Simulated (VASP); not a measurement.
# CuO (C2/c) in VASP: single point with PBE+U

Aim: the single point of CuO with PBE+U.

Everything below comes from runs of VASP 6.6.1. Logs are shortened: lines on timing, memory, paths and dates and some standing lists are left out, and cuts for length are marked.

## (1) The cell of the first run

The structure is monoclinic, space group C2/c (No. 15). Conventional cell: a = 4.683 Å, b = 3.429 Å, c = 5.130 Å, α = 90.00°, β = 99.31°, γ = 90.00°. Within 2.6 Å of Cu (site symmetry -1) lie 4 O at 1.94 to 1.97 Å. O (site symmetry 2) has 4 Cu at 1.94 to 1.97 Å and 2 O at 2.61 Å within 2.7 Å.

## (2) Single point, PBE+U, collinear spin

INCAR

```
SYSTEM = CuO
PREC = Accurate ; ENCUT = 820
EDIFF = 1E-6 ; ISMEAR = 0
SIGMA = 0.02 ; LREAL = .False.
LASPH = .True. ; NELM = 200
ALGO = Normal ; ISIF = 2
LWAVE = .False. ; LCHARG = .False.
ISPIN = 2 ; MAGMOM = 1 1 0 0
LORBIT = 11 ; LMAXMIX = 4
LDAU = .True. ; LDAUTYPE = 2
LDAUL = 2 -1 ; LDAUU = 4 0
LDAUJ = 0 0 ; LDAUPRINT = 1
GGA = PE ; NBANDS = 37
GGA_COMPAT = .False.
```

KPOINTS

```
regular mesh
0
Gamma
  8 8 4
  0 0 0
```

POSCAR

```
CuO
1.0
    2.3416000000     -1.7144000000      0.0000000000
    2.3416000000      1.7144000000      0.0000000000
   -0.8297400000      0.0000000000      5.0621500000
Cu O
2 2
Direct
    0.0000000000      0.5000000000      0.0000000000
    0.5000000000      0.0000000000      0.5000000000
    0.5719000000      0.4281000000      0.2500000000
    0.4281000000      0.5719000000      0.7500000000
```

Potentials or basis: VASP PAW PBE potentials, release 64 (Cu_sv_GW, O).

Run with:

```
> cat potpaw_PBE.64/Cu_sv_GW/POTCAR potpaw_PBE.64/O/POTCAR > POTCAR
> mpirun -np 1 vasp_std > vasp.out
```

OUTCAR:

```text
SYSTEM = CuO
   PREC = Accurate
   ENCUT = 820
   EDIFF = 1E-6
   ISMEAR = 0
   LREAL = .False.
   LASPH = .True.
   NELM = 200
   ISIF = 2
   ISPIN = 2
   LORBIT = 11
   GGA = PE

 ion  position               nearest neighbor table
   1  0.000  0.500  0.000-   3 1.94   4 1.94   4 1.97   3 1.97
   2  0.500  0.000  0.500-   4 1.94   3 1.94   4 1.97   3 1.97
   3  0.572  0.428  0.250-   2 1.94   1 1.94   2 1.97   1 1.97
   4  0.428  0.572  0.750-   1 1.94   2 1.94   2 1.97   1 1.97

  LATTYP: Found a base centered monoclinic cell.
 ALAT       =     4.6832000000
 B/A-ratio  =     0.7321489580
 C/A-ratio  =     1.0953409799
 COS(beta)  =    -0.1617521216

  Lattice vectors:

 A1 = (   2.3416000000,  -1.7144000000,   0.0000000000)
 A2 = (   2.3416000000,   1.7144000000,   0.0000000000)
 A3 = (  -0.8297400000,   0.0000000000,   5.0621500000)

Analysis of symmetry for initial positions (statically):
=====================================================================
 Subroutine PRICEL returns:
 Original cell was already a primitive cell.

 Routine SETGRP: Setting up the symmetry group for a
 base centered monoclinic supercell.

 Subroutine GETGRP returns: Found  4 space group operations
 (whereof  2 operations were pure point group operations)
 out of a pool of  4 trial point group operations.

The static configuration has the point symmetry S_2 .
 The point group associated with its full space group is C_2h.

Analysis of symmetry for dynamics (positions and initial velocities):
=====================================================================
 Subroutine PRICEL returns:
 Original cell was already a primitive cell.

 Routine SETGRP: Setting up the symmetry group for a
[... 225 lines left out ...]
  o =  0.9318  v =  0.8740  0.1850  0.4017 -0.1713  0.1056  0.0000  0.0000  0.0000  0.0000  0.0000      0.0000  0.0000  0.0000  0.0000  0.0000  0.0000  0.0000  0.0000  0.0000  0.0000
  o =  0.9425  v =  0.0000  0.0000  0.0000  0.0000  0.0000 -0.1401  0.1066  0.0489  0.2315  0.9555      0.0000  0.0000  0.0000  0.0000  0.0000  0.0000  0.0000  0.0000  0.0000  0.0000
  o =  0.9439  v =  0.0000  0.0000  0.0000  0.0000  0.0000 -0.1373  0.7785 -0.3299 -0.5148  0.0346      0.0000  0.0000  0.0000  0.0000  0.0000  0.0000  0.0000  0.0000  0.0000  0.0000
  o =  0.9511  v =  0.1582 -0.7529  0.2803  0.3934 -0.4181  0.0000  0.0000  0.0000  0.0000  0.0000      0.0000  0.0000  0.0000  0.0000  0.0000  0.0000  0.0000  0.0000  0.0000  0.0000
  o =  0.9519  v =  0.0658  0.2002 -0.1896 -0.4229 -0.8607  0.0000  0.0000  0.0000  0.0000  0.0000      0.0000  0.0000  0.0000  0.0000  0.0000  0.0000  0.0000  0.0000  0.0000  0.0000
  o =  0.9525  v =  0.0000  0.0000  0.0000  0.0000  0.0000  0.4653 -0.1958 -0.8473  0.1296  0.1021      0.0000  0.0000  0.0000  0.0000  0.0000  0.0000  0.0000  0.0000  0.0000  0.0000
  o =  0.9569  v =  0.4509 -0.1971 -0.8509  0.1543  0.1002  0.0000  0.0000  0.0000  0.0000  0.0000      0.0000  0.0000  0.0000  0.0000  0.0000  0.0000  0.0000  0.0000  0.0000  0.0000
  o =  0.9930  v = -0.0584 -0.5657 -0.0124 -0.7831  0.2514  0.0000  0.0000  0.0000  0.0000  0.0000      0.0000  0.0000  0.0000  0.0000  0.0000  0.0000  0.0000  0.0000  0.0000  0.0000

 number of electron      49.9999987 magnetization       2.0000464

 Free energy of the ion-electron system (eV)
  ---------------------------------------------------
  ext. energy  EPLUGINS =         0.00000000
  ---------------------------------------------------
  free energy    TOTEN  =       -16.52266990 eV

  energy without entropy =      -16.52266990  energy(sigma->0) =      -16.52266990

 E-fermi :   5.7466     XC(G=0): -12.2163

 val. band max:        5.6331526674   @ k =   0.5000   0.5000   0.0000
 cond. band min:       5.8487046793   @ k =  -0.3750   0.3750   0.0000
 fundamental gap:      0.2155520119
 Fermi energy:         5.7466146397

 spin component 1

 k-point     1 :       0.0000    0.0000    0.0000
  band No.  band energies     occupation
      1    -107.3564      1.00000
      2    -107.3559      1.00000
      3     -65.1382      1.00000
      4     -65.1342      1.00000
      5     -65.0517      1.00000
      6     -65.0471      1.00000
[... 1913 lines left out ...]
     36      25.7464      0.00000
     37      27.0993      0.00000

 [... further k-points ...]

------------------------ aborting loop because EDIFF is reached ----------------------------------------

  FORCE on cell =-STRESS in cart. coord.  units (eV):
  Direction    XX          YY          ZZ          XY          YZ          ZX
  --------------------------------------------------------------------------------------
  -------------------------------------------------------------------------------------
  Total        1.2810308      1.7395755      1.9807920      0.0000000      0.0000000      0.3619180
  in kB       50.4987082     68.5747139     78.0835553      0.0000000      0.0000000     14.2669432
  external PRESSURE =      65.7189924 kB  Pullay stress =       0.0000000 kB

 VOLUME and BASIS-vectors are now :
 -----------------------------------------------------------------------------
  energy-cutoff  :      820.00
  volume of cell :       40.64
      direct lattice vectors                 reciprocal lattice vectors
     2.341600000 -1.714400000  0.000000000     0.213529211 -0.291647224  0.034999699
     2.341600000  1.714400000  0.000000000     0.213529211  0.291647224  0.034999699
    -0.829740000  0.000000000  5.062150000     0.000000000  0.000000000  0.197544522

 POSITION                                       TOTAL-FORCE (eV/Angst)
 -----------------------------------------------------------------------------------
      1.17080      0.85720      0.00000        -0.000000      0.000000      0.000000
      0.75593     -0.85720      2.53107        -0.000000     -0.000000      0.000000
      2.13417     -0.24653      1.26554         0.000000     -0.113593      0.000000
      1.71930      0.24653      3.79661         0.000000      0.113593      0.000000
 -----------------------------------------------------------------------------------
    total drift:                               -0.000000      0.000000      0.000000

  FREE ENERGIE OF THE ION-ELECTRON SYSTEM (eV)
  ---------------------------------------------------
  free  energy   TOTEN  =       -16.5226698971 eV

  energy  without entropy=      -16.5226698971  energy(sigma->0) =      -16.52266990

 total charge

# of ion       s       p       d       f       tot
--------------------------------------------------
    1        2.245   6.375   8.850   0.013  17.483
    2        2.245   6.375   8.850   0.013  17.483
    3        1.553   3.456   0.000   0.000   5.009
    4        1.553   3.456   0.000   0.000   5.009
--------------------------------------------------
tot          7.596  19.662  17.699   0.027  44.983

 magnetization (x)

# of ion       s       p       d       f       tot
--------------------------------------------------
    1       -0.001   0.003   0.694   0.001   0.697
    2       -0.001   0.003   0.694   0.001   0.697
    3        0.021   0.258   0.000   0.000   0.279
    4        0.021   0.258   0.000   0.000   0.279
--------------------------------------------------
tot          0.039   0.523   1.387   0.002   1.951
```

OSZICAR:

```text
N       E                     dE             d eps       ncg     rms          rms(c)
DAV:   1     0.107187538960E+04    0.10719E+04   -0.39721E+04 18642   0.541E+03
DAV:   2     0.895979046646E+02   -0.98228E+03   -0.93074E+03 20090   0.134E+03
DAV:   3    -0.146324569718E+02   -0.10423E+03   -0.10184E+03 21931   0.470E+02
DAV:   4    -0.200546836066E+02   -0.54222E+01   -0.54156E+01 20160   0.905E+01
DAV:   5    -0.202532014990E+02   -0.19852E+00   -0.19849E+00 19448   0.168E+01    0.159E+01
DAV:   6    -0.170268643041E+02    0.32263E+01   -0.22765E+01 20720   0.275E+02    0.101E+01
DAV:   7    -0.164220987937E+02    0.60477E+00   -0.66979E+00 19184   0.174E+02    0.379E+00
DAV:   8    -0.165254600331E+02   -0.10336E+00   -0.56208E-01 19615   0.148E+01    0.235E+00
DAV:   9    -0.165309744239E+02   -0.55144E-02   -0.12600E-01 22920   0.317E+01    0.162E+00
DAV:  10    -0.165251806914E+02    0.57937E-02   -0.32399E-02 21581   0.903E+00    0.440E-01
DAV:  11    -0.165225475558E+02    0.26331E-02   -0.66231E-03 22283   0.493E+00    0.980E-02
DAV:  12    -0.165226416622E+02   -0.94106E-04   -0.10260E-03 22786   0.962E-01    0.759E-02
DAV:  13    -0.165226695672E+02   -0.27905E-04   -0.79977E-05 20384   0.479E-01    0.267E-02
DAV:  14    -0.165226675418E+02    0.20254E-05   -0.17987E-05 19866   0.249E-01    0.925E-03
DAV:  15    -0.165226692669E+02   -0.17251E-05   -0.16225E-06  8734   0.982E-02    0.378E-03
DAV:  16    -0.165226698971E+02   -0.63019E-06   -0.11036E-06 10971   0.389E-02
   1 F= -.16522670E+02 E0= -.16522670E+02  d E =-.213175E-15  mag=     2.0000
```

stdout:

```text
POSCAR found type information on POSCAR CuO
 POSCAR found :  2 types and       4 ions
 scaLAPACK will be used
 LDA part: xc-table for (Slater+PW92), standard interpolation
 POSCAR, INCAR and KPOINTS ok, starting setup
 FFT: planning ... GRIDC
 FFT: planning ... GRID_SOFT
 FFT: planning ... GRID
 WAVECAR not read
 entering main loop
```

Wall time 10 min (1 thread of Intel Xeon Platinum 8488C (Sapphire Rapids), shared host); peak memory 0.47 GiB.

What came out:

* Free energy: -16.5227 eV
* Pressure: 6.6 GPa
* Largest force: 0.114 eV/Å
* Band gap on the k mesh: 0.22 eV (least direct gap 0.28 eV)
* Net moment: 2.00 μB per cell
* Site moments: Cu +0.70; O +0.28 μB
* Valence electrons inside the program's atomic spheres: Cu 17.48; O 5.01

Forces in eV/Å, atoms in the order of the input:
```
Cu   0.000  0.000  0.000
Cu   0.000  0.000  0.000
O    0.000 -0.114  0.000
O    0.000  0.114  0.000
```

Stress tensor (GPa, compression positive):
```
5.05 0.00 1.43
0.00 6.86 0.00
1.43 0.00 7.81
```

Eigenvalues of the final occupation matrices:
| site | spin | trace | eigenvalues |
| --- | --- | --- | --- |
| site 1 d | 1 | 4.78 | 0.93 0.95 0.95 0.96 0.99 |
| site 1 d | 2 | 4.09 | 0.33 0.92 0.94 0.94 0.95 |
| site 2 d | 1 | 4.78 | 0.93 0.95 0.95 0.96 0.99 |
| site 2 d | 2 | 4.09 | 0.33 0.92 0.94 0.94 0.95 |

Caveat: the cell stands under pressure; semilocal functionals underestimate gaps, and a narrow one can read as zero. A k mesh can miss the band edges.
